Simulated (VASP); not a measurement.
# InSe (R3m) in VASP: settings compared

InSe is run at these levels: RPBE, revPBE+D3(BJ), PBE, PBE+D3(BJ); tasks: single point, relaxation of cell and atoms.

Program: VASP 6.6.1. These are calculated values, not measurements. Logs are shortened: lines on timing, memory, paths and dates and some standing lists are left out, and cuts for length are marked.

**What was measured.**

From “The Interaction of Hydrogen with the van der Waals Crystal γ-InSe”, 2020, pmc:7321205, for a bulk crystal of InSe at 300 K: band gap 1.25 eV.

The results are compared with them further down.

## (1) The cell of the first run

Symmetry: R3m, No. 160, trigonal system. Conventional cell: a = 4.151 Å, b = 4.151 Å, c = 31.449 Å, α = 90.00°, β = 90.00°, γ = 120.00°. Within 3.6 Å of In (site symmetry 3m) lie 3 Se at 2.71 Å and 1 In at 2.86 Å. Within 3.6 Å of In (site symmetry 3m) lie 3 Se at 2.71 Å and 1 In at 2.86 Å. Within 3.6 Å of Se (site symmetry 3m) lie 3 In at 2.71 Å. Se (site symmetry 3m) has 3 In at 2.71 Å within 3.6 Å.

## (2) Single point, RPBE

INCAR

```
PREC = Accurate
ENCUT = 520
EDIFF = 1E-6
ISMEAR = -1
SIGMA = 0.05
LREAL = False
LASPH = True
NELM = 80
ALGO = Normal
ISIF = 2
LWAVE = False
LCHARG = True
GGA = RP
LELF = True
LVHAR = True
NBANDS = 27
```

KPOINTS

```
regular mesh
0
Gamma
  8 8 8
```

POSCAR

```
InSe
1.0
    2.0752970074      1.1981732859     10.4829302609
   -2.0752970074      1.1981732859     10.4829302609
    0.0000000000     -2.3963465718     10.4829302609
In Se
2 2
Direct
    0.8988223937      0.8988223937      0.8988223937
   -0.0101555913     -0.0101555913     -0.0101555913
    0.1919754308      0.1919754308      0.1919754308
    0.3633577668      0.3633577668      0.3633577668
```

Potentials or basis: VASP PAW PBE potentials, release 64 (In_d, Se).

Started as:

```
$ cat potpaw_PBE.64/In_d/POTCAR potpaw_PBE.64/Se/POTCAR > POTCAR
$ mpirun -np 1 vasp_std > vasp.out
```

OUTCAR:

```text
PREC = Accurate
   ENCUT = 520
   EDIFF = 1E-6
   ISMEAR = -1
   LREAL = False
   LASPH = True
   NELM = 80
   ISIF = 2
   GGA = RP

 ion  position               nearest neighbor table
   1  0.899  0.899  0.899-   3 2.71   3 2.71   3 2.71   2 2.86
   2  0.990  0.990  0.990-   4 2.71   4 2.71   4 2.71   1 2.86
   3  0.192  0.192  0.192-   1 2.71   1 2.71   1 2.71
   4  0.363  0.363  0.363-   2 2.71   2 2.71   2 2.71

  LATTYP: Found a trigonal (rhomboedric) cell.
 ALAT       =    10.7533391905
 COS(alpha) =     0.9255089964

  Lattice vectors:

 A1 = (   2.0752970074,   1.1981732859,  10.4829302609)
 A2 = (  -2.0752970074,   1.1981732859,  10.4829302609)
 A3 = (   0.0000000000,  -2.3963465718,  10.4829302609)

Analysis of symmetry for initial positions (statically):
=====================================================================
 Subroutine PRICEL returns:
 Original cell was already a primitive cell.

 Routine SETGRP: Setting up the symmetry group for a
 trigonal (rhombohedral) supercell.

 Subroutine GETGRP returns: Found  6 space group operations
 (whereof  6 operations were pure point group operations)
 out of a pool of 12 trial point group operations.

The static configuration has the point symmetry C_3v.

Analysis of symmetry for dynamics (positions and initial velocities):
=====================================================================
 Subroutine PRICEL returns:
 Original cell was already a primitive cell.

 Routine SETGRP: Setting up the symmetry group for a
 trigonal (rhombohedral) supercell.

 Subroutine GETGRP returns: Found  6 space group operations
 (whereof  6 operations were pure point group operations)
 out of a pool of 12 trial point group operations.

The dynamic configuration has the point symmetry C_3v.

 Subroutine INISYM returns: Found  6 space group operations
 (whereof  6 operations are pure point group operations),
 and found     1 'primitive' translations

----------------------------------------------------------------------------------------

                                     Primitive cell

  volume of cell :     156.3990

  direct lattice vectors                    reciprocal lattice vectors
     2.075297007  1.198173286 10.482930261     0.240929370  0.139100636  0.031797725
    -2.075297007  1.198173286 10.482930261    -0.240929370  0.139100636  0.031797725
     0.000000000 -2.396346572 10.482930261     0.000000000 -0.278201273  0.031797725

  length of vectors
    10.753339191 10.753339191 10.753339191     0.280012578  0.280012578  0.280012578

  position of ions in fractional coordinates (direct lattice)
     0.898822394  0.898822394  0.898822394
     0.989844409  0.989844409  0.989844409
     0.191975431  0.191975431  0.191975431
     0.363357767  0.363357767  0.363357767

  ion indices of the primitive-cell ions
   primitive index   ion index
                 1           1
                 2           2
                 3           3
                 4           4

----------------------------------------------------------------------------------------

 KPOINTS: regular mesh

Automatic generation of k-mesh.
 Grid dimensions read from file:
 generate k-points for:    8    8    8

 Generating k-lattice:

  Cartesian coordinates                     Fractional coordinates (reciprocal lattice)
     0.030116171  0.017387580  0.003974716     0.125000000  0.000000000  0.000000000
    -0.030116171  0.017387580  0.003974716     0.000000000  0.125000000  0.000000000
     0.000000000 -0.034775159  0.003974716     0.000000000  0.000000000  0.125000000

  Length of vectors
     0.035001572  0.035001572  0.035001572

  Shift w.r.t. Gamma in fractional coordinates (k-lattice)
     0.000000000  0.000000000  0.000000000

 Subroutine IBZKPT returns following result:
 ===========================================

 Found     65 irreducible k-points:

 Following reciprocal coordinates:
            Coordinates               Weight
  0.000000  0.000000  0.000000      1.000000
  0.125000  0.000000  0.000000      6.000000
  0.250000  0.000000  0.000000      6.000000
  0.375000 -0.000000  0.000000      6.000000
  0.500000  0.000000  0.000000      3.000000
  0.125000  0.125000  0.000000      6.000000
[... 16 lines left out ...]
  0.250000  0.125000  0.125000      6.000000
  0.375000  0.125000  0.125000      6.000000
 [... further k-points ...]
   k-points           NKPTS =     65   k-points in BZ     NKDIM =     65   number of bands    NBANDS=     27
   number of dos      NEDOS =    301   number of ions     NIONS =      4
   total plane-waves  NPLWV = 512000
   dimension x,y,z NGX =    80 NGY =   80 NGZ =   80
   dimension x,y,z NGXF=   160 NGYF=  160 NGZF=  160
   ions per type =               2   2
   NGX,Y,Z   is equivalent  to a cutoff of  12.37, 12.37, 12.37 a.u.
   NGXF,Y,Z  is equivalent  to a cutoff of  24.74, 24.74, 24.74 a.u.
 SYSTEM =  unknown system
   PREC   = accura    normal or accurate (medium, high low for compatibility)
   ISTART =      0    job   : 0-new  1-cont  2-samecut
   ICHARG =      2    charge: 1-file 2-atom 10-const
   ISPIN  =      1    spin polarized calculation?
   LNONCOLLINEAR =      F non collinear calculations
   LSORBIT =      F    spin-orbit coupling
   LASPH  =      T    aspherical Exc in radial PAW
   ENCUT  =  520.0 eV  38.22 Ry    6.18 a.u.  19.99 19.99 19.99*2*pi/ulx,y,z
   NELM   =     80;   NELMIN=  2; NELMDL= -5     # of ELM steps
   EDIFF  = 0.1E-05   stopping-criterion for ELM
   LREAL  =      F    real-space projection
   EDIFFG = 0.1E-04   stopping-criterion for IOM
   NSW    =      0    number of steps for IOM
   IBRION =     -1    ionic relax: 0-MD 1-quasi-New 2-CG
   NFREE  =      0    steps in history (QN), initial steepest desc. (CG)
   ISIF   =      2    stress and relaxation
   ISYM   =      2    0-nonsym 1-usesym 2-fastsym
   POTIM  = 0.5000    time-step for ionic-motion
   TEBEG  =    0.0;   TEEND  =   0.0 temperature during run
   PSTRESS=    0.0 pullay stress
   NELECT =      38.0000    total number of electrons
   NUPDOWN=      -1.0000    fix difference up-down
   EMIN   =  10.00;   EMAX   =-10.00  energy-range for DOS
   EFERMI =   0.00;   METHOD = LEGACY
   ISMEAR =    -1;   SIGMA  =   0.05  broadening in eV -4-tet -1-fermi 0-gaus
   EFERMI_NEDOS =   21; number of points for ismear=-14 and -15
   IALGO  =     38    algorithm
   IMIX   =      4    mixing-type and parameters
     AMIX     =   0.40;   BMIX     =  1.00
     AMIX_MAG =   1.60;   BMIX_MAG =  1.00
  volume/ion in A,a.u.               =      39.10       263.86
  Fermi-wavevector in a.u.,A,eV,Ry     =   1.021546  1.930443 14.198455  1.043557
  Thomas-Fermi vector in A             =   2.155177
   LORBIT       =      0    0 simple, 1 ext, 2 COOP (PROOUT), +10 PAW based schemes
   GGA     = RP    functional components
   LHFCALC =     F    Hartree Fock is set to
   AEXX    =    0.0000 exact exchange contribution
   IVDW    =     0    specifies the selected vdW correction
   LEPSILON=     F    determine dielectric tensor
   LRPA    =     F    only Hartree local field effects (RPA)
 non-spin polarized calculation
  energy-cutoff  :      520.00
  volume of cell :      156.40
 maximum number of plane-waves:      4245
   NGX = 39   NGY = 39   NGZ = 39

 number of electron      38.0000000 magnetization

 Free energy of the ion-electron system (eV)
  ---------------------------------------------------
  ext. energy  EPLUGINS =         0.00000000
  ---------------------------------------------------
  free energy    TOTEN  =       -13.05450794 eV

  energy without entropy =      -13.05450698  energy(sigma->0) =      -13.05450746

 E-fermi :   1.9078     XC(G=0):  -7.2070

 val. band max:        1.3226470404   @ k =   0.5000   0.5000   0.3750
 cond. band min:       2.3688845919   @ k =   0.5000   0.5000   0.5000
 fundamental gap:      1.0462375515
 Fermi energy:         1.9077791693

 k-point     1 :       0.0000    0.0000    0.0000
  band No.  band energies     occupation
      1     -12.8756      2.00000
      2     -12.7227      2.00000
      3     -12.7227      2.00000
      4     -12.6575      2.00000
      5     -12.6575      2.00000
      6     -12.6500      2.00000
[... 19 lines left out ...]
     26       7.1754      0.00000
     27       7.4238      0.00000

 k-point     2 :       0.1250    0.0000    0.0000
  band No.  band energies     occupation
      1     -12.8750      2.00000
      2     -12.7556      2.00000
      3     -12.7208      2.00000
      4     -12.6945      2.00000
      5     -12.6527      2.00000
      6     -12.6494      2.00000
[... 19 lines left out ...]
     26       7.4720      0.00000
     27       7.6183      0.00000

 k-point     3 :       0.2500    0.0000    0.0000
  band No.  band energies     occupation
      1     -12.8866      2.00000
      2     -12.8105      2.00000
      3     -12.7719      2.00000
      4     -12.7185      2.00000
      5     -12.6593      2.00000
      6     -12.6298      2.00000
[... 19 lines left out ...]
     26       8.0646      0.00000
     27       8.3280      0.00000

 k-point     4 :       0.3750   -0.0000    0.0000
  band No.  band energies     occupation
      1     -12.9271      2.00000
      2     -12.8364      2.00000
      3     -12.8255      2.00000
      4     -12.7186      2.00000
      5     -12.6658      2.00000
      6     -12.6103      2.00000
[... 19 lines left out ...]
     26       8.3812      0.00000
     27       9.0003      0.00000
[... 516 lines left out ...]
      4     -12.6575      2.00000
      5     -12.6575      2.00000
      6     -12.6500      2.00000
[... 19 lines left out ...]
     26       7.1762      0.00000
     27       7.4713      0.00000

 k-point    23 :       0.2500    0.1250    0.1250
  band No.  band energies     occupation
      1     -12.8750      2.00000
      2     -12.7556      2.00000
      3     -12.7208      2.00000
      4     -12.6945      2.00000
      5     -12.6527      2.00000
      6     -12.6494      2.00000
[... 19 lines left out ...]
     26       7.4741      0.00000
     27       7.6562      0.00000

 k-point    24 :       0.3750    0.1250    0.1250
  band No.  band energies     occupation
      1     -12.8866      2.00000
      2     -12.8105      2.00000
      3     -12.7719      2.00000
      4     -12.7185      2.00000
      5     -12.6593      2.00000
      6     -12.6298      2.00000
[... 19 lines left out ...]
     26       8.0658      0.00000
     27       8.3809      0.00000

 [... further k-points ...]

------------------------ aborting loop because EDIFF is reached ----------------------------------------

  FORCE on cell =-STRESS in cart. coord.  units (eV):
  Direction    XX          YY          ZZ          XY          YZ          ZX
  --------------------------------------------------------------------------------------
  -------------------------------------------------------------------------------------
  Total        0.0362324      0.0362324      0.0373637     -0.0000000      0.0000000      0.0000000
  in kB        0.3711711      0.3711711      0.3827606     -0.0000000      0.0000000      0.0000000
  external PRESSURE =       0.3750343 kB  Pullay stress =       0.0000000 kB

 VOLUME and BASIS-vectors are now :
 -----------------------------------------------------------------------------
  energy-cutoff  :      520.00
  volume of cell :      156.40
      direct lattice vectors                 reciprocal lattice vectors
     2.075297007  1.198173286 10.482930261     0.240929370  0.139100636  0.031797725
    -2.075297007  1.198173286 10.482930261    -0.240929370  0.139100636  0.031797725
     0.000000000 -2.396346572 10.482930261     0.000000000 -0.278201273  0.031797725

 POSITION                                       TOTAL-FORCE (eV/Angst)
 -----------------------------------------------------------------------------------
      0.00000      0.00000     28.26688         0.000000      0.000000      0.017642
      0.00000      0.00000     31.12941         0.000000     -0.000000     -0.018820
      0.00000      0.00000      6.03740         0.000000      0.000000     -0.019709
      0.00000      0.00000     11.42716         0.000000      0.000000      0.020888
 -----------------------------------------------------------------------------------
    total drift:                                0.000000      0.000000     -0.002631

  FREE ENERGIE OF THE ION-ELECTRON SYSTEM (eV)
  ---------------------------------------------------
  free  energy   TOTEN  =       -13.0545079415 eV

  energy  without entropy=      -13.0545069790  energy(sigma->0) =      -13.05450746
```

It took 28 min on 1 thread of Intel Xeon Platinum 8259CL at 2.50GHz (Skylake/Cascade Lake), shared host; peak memory 1 GiB.

Results:

* Free energy: -13.0545 eV
* Pressure: 0.0 GPa
* Largest force: 0.021 eV/Å
* Band gap on the k mesh: 1.05 eV (least direct gap 1.07 eV)

Forces on the atoms (eV/Å):
```
In   0.000  0.000  0.018
In   0.000  0.000 -0.019
Se   0.000  0.000 -0.020
Se   0.000  0.000  0.021
```

Levels at points of the mesh, in eV from the valence-band top:
| k point | band 15 | band 16 | band 17 | band 18 | band 19 | band 20 | band 21 | band 22 | band 23 | band 24 |
| --- | --- | --- | --- | --- | --- | --- | --- | --- | --- | --- |
| (0.00, 0.00, 0.00) | -0.80 | -0.80 | -0.73 | -0.73 | -0.27 | 1.30 | 2.41 | 4.64 | 4.64 | 5.81 |
| (0.50, 0.00, 0.00) | -2.47 | -1.72 | -1.58 | -1.57 | -0.98 | 1.99 | 2.18 | 4.14 | 4.35 | 4.98 |
| (0.50, 0.50, 0.00) | -2.45 | -1.72 | -1.62 | -1.56 | -0.96 | 1.95 | 2.23 | 4.06 | 4.35 | 4.95 |
| (0.50, 0.50, 0.50) | -0.80 | -0.80 | -0.73 | -0.73 | -0.03 | 1.05 | 2.44 | 4.63 | 4.63 | 5.73 |

Caveat: the PAW data sets were made with another functional, which shifts forces and pressure a little; spin-orbit coupling is left out, which moves the levels of the heavy elements.

## (3) Relaxation of cell and atoms, revPBE+D3(BJ)

This run uses another cell than the first one, of 29.24 Å³/atom.

INCAR

```
SYSTEM = InSe
ALGO = Normal ; EDIFF = 1E-7
EDIFFG = -0.01 ; ENCUT = 500
GGA = RE ; GGA_COMPAT = .False.
IBRION = 2 ; ISIF = 3
ISMEAR = -1 ; IVDW = 12
KPAR = 8 ; LASPH = .True.
LCHARG = .False. ; LREAL = .False.
LWAVE = .False. ; NELM = 120
NELMIN = 4 ; NSW = 60
PREC = Accurate ; SIGMA = 0.05
```

KPOINTS

```
k-points
0
Gamma
  8 8 8
  0 0 0
```

POSCAR

```
InSe
1.0
    2.0000000000      1.1547005384      8.4400000000
   -2.0000000000      1.1547005384      8.4400000000
    0.0000000000     -2.3094010768      8.4400000000
In Se
2 2
Direct
    0.8886000000      0.8886000000      0.8886000000
    0.0000000000      0.0000000000      0.0000000000
    0.1719000000      0.1719000000      0.1719000000
    0.3835000000      0.3835000000      0.3835000000
```

Potentials or basis: VASP PAW PBE potentials, release 64 (In_d, Se).

Started as:

```
$ cat potpaw_PBE.64/In_d/POTCAR potpaw_PBE.64/Se/POTCAR > POTCAR
$ mpirun -np 8 vasp_std > vasp.out
```

It took 22 min on 8 MPI ranks of Intel Xeon 6975P-C (Granite Rapids), shared host; peak memory 0.75 GiB.

Results (log left out):

- Free energy: -15.2525 eV
- Relaxed volume: 28.68 Å³/atom
- Relaxed cell: a = 8.509 Å, b = 8.509 Å, c = 8.509 Å, α = 27.35°, β = 27.35°, γ = 27.35°
- Space group after relaxing (to 0.1 Å): R3m (No. 160)
- Energy gained by relaxing: 7.6 meV/atom
- Ionic steps: 15
- Pressure after relaxing: 0.0 GPa
- Largest force after relaxing: 0.005 eV/Å
- Band gap on the k mesh: 0.37 eV
- Dispersion energy per atom: -0.580 eV

Forces on the atoms (eV/Å):
```
In   0.000  0.000  0.001
In   0.000  0.000  0.001
Se   0.000  0.000  0.002
Se   0.000  0.000 -0.005
```

Step by step:
```csv
step,energy change (eV),largest force (eV/Å),pressure (GPa),volume (Å³)
1,0.0000,0.4129,0.65,116.95
2,-0.0127,0.2026,-0.74,118.97
3,-0.0156,0.0970,-0.34,118.35
4,-0.0182,0.1066,-0.10,117.48
5,-0.0190,0.1216,0.12,116.71
6,-0.0212,0.1063,0.11,116.45
7,-0.0260,0.0662,0.11,115.67
8,-0.0282,0.0361,0.16,114.12
9,-0.0286,0.0087,0.14,114.59
10,-0.0298,0.0777,-0.17,114.95
11,-0.0298,0.0674,-0.12,114.90
12,-0.0305,0.0113,0.08,114.53
13,-0.0305,0.0206,0.04,114.60
14,-0.0305,0.0123,-0.01,114.78
15,-0.0306,0.0051,0.00,114.71
```

Final structure:
```
In Se
1.0
     2.01132    1.16124    8.18559
    -2.01132    1.16124    8.18559
     0.00000   -2.32247    8.18559
In Se
2 2
Direct
  0.88754 0.88754 0.88754
  0.00104 0.00104 0.00104
  0.16827 0.16827 0.16827
  0.38715 0.38715 0.38715
```

Levels at points of the mesh, in eV from the valence-band top:
| k point | band 16 | band 17 | band 18 | band 19 | band 20 | band 21 | band 22 | band 23 |
| --- | --- | --- | --- | --- | --- | --- | --- | --- |
| (0.00, 0.00, 0.00) | -1.44 | -1.44 | -1.24 | -1.24 | 1.85 | 2.11 | 4.28 | 4.28 |
| (0.50, 0.00, 0.00) | -2.53 | -2.46 | -2.20 | -1.68 | 1.09 | 2.01 | 3.70 | 4.02 |
| (0.50, 0.50, 0.00) | -2.76 | -2.62 | -2.00 | -1.53 | 1.05 | 2.02 | 3.29 | 3.51 |
| (0.50, 0.50, 0.50) | -1.51 | -1.16 | -1.16 | 0.00 | 0.37 | 2.20 | 4.16 | 4.16 |

Caveat: the PAW data sets were made with another functional, which shifts forces and pressure a little; spin-orbit coupling is left out, which moves the levels of the heavy elements. A k mesh can miss the band edges.

## (4) Single point, PBE

This run uses another cell than the first one, of 29.24 Å³/atom.

INCAR

```
SYSTEM = InSe
PREC     = Accurate       ! precision mode
ENCUT    = 520            ! plane-wave cutoff, eV
EDIFF    = 1E-6           ! SCF threshold, eV
ISMEAR   = 0              ! smearing method
SIGMA    = 0.013000000000000001 ! smearing width, eV
LREAL    = .FALSE.        ! projectors in reciprocal space
LASPH    = .TRUE.         ! aspherical terms in the spheres
NELM     = 80             ! most SCF steps
ALGO     = Normal         ! electronic algorithm
ISIF     = 2              ! what is computed and relaxed
LWAVE    = .FALSE.        ! write WAVECAR
LCHARG   = .FALSE.        ! write CHGCAR
GGA      = PE             ! functional
NBANDS   = 27             ! bands
```

KPOINTS

```
regular mesh
0
G
  8 8 8
  0 0 0
```

POSCAR is that of step 3.

Started as:

```
$ cat potpaw_PBE.64/In_d/POTCAR potpaw_PBE.64/Se/POTCAR > POTCAR
$ mpirun -np 1 vasp_std > vasp.out
```

Wall time 11 min (1 thread of AMD EPYC 9R45 (Zen 5), shared host); peak memory 0.71 GiB.

Results (log left out):

| Item | Value |
| --- | --- |
| Free energy | -14.1371 eV |
| Pressure | 2.8 GPa |
| Largest force | 0.381 eV/Å |
| Band gap on the k mesh | 0.43 eV |

Forces in eV/Å, atoms in the order of the input:
```
In   0.000  0.000  0.381
In   0.000  0.000 -0.365
Se   0.000  0.000 -0.274
Se   0.000  0.000  0.258
```

Stress tensor (GPa, compression positive):
```
3.19 0.00 0.00
0.00 3.19 0.00
0.00 0.00 1.98
```

Levels at points of the mesh, in eV from the valence-band top:
```
           k point  band 17  band 18  band 19  band 20  band 21  band 22
(0.00, 0.00, 0.00)    -1.31    -1.22    -1.22     1.68     2.10     4.40
(0.50, 0.00, 0.00)    -2.34    -2.24    -1.67     1.21     1.96     3.64
(0.50, 0.50, 0.00)    -2.50    -2.06    -1.50     1.18     1.97     3.29
(0.50, 0.50, 0.50)    -1.14    -1.14     0.00     0.43     2.15     4.31
```

Caveat: spin-orbit coupling is left out, which moves the levels of the heavy elements. A k mesh can miss the band edges.

(Continued in part 2 of 2.)
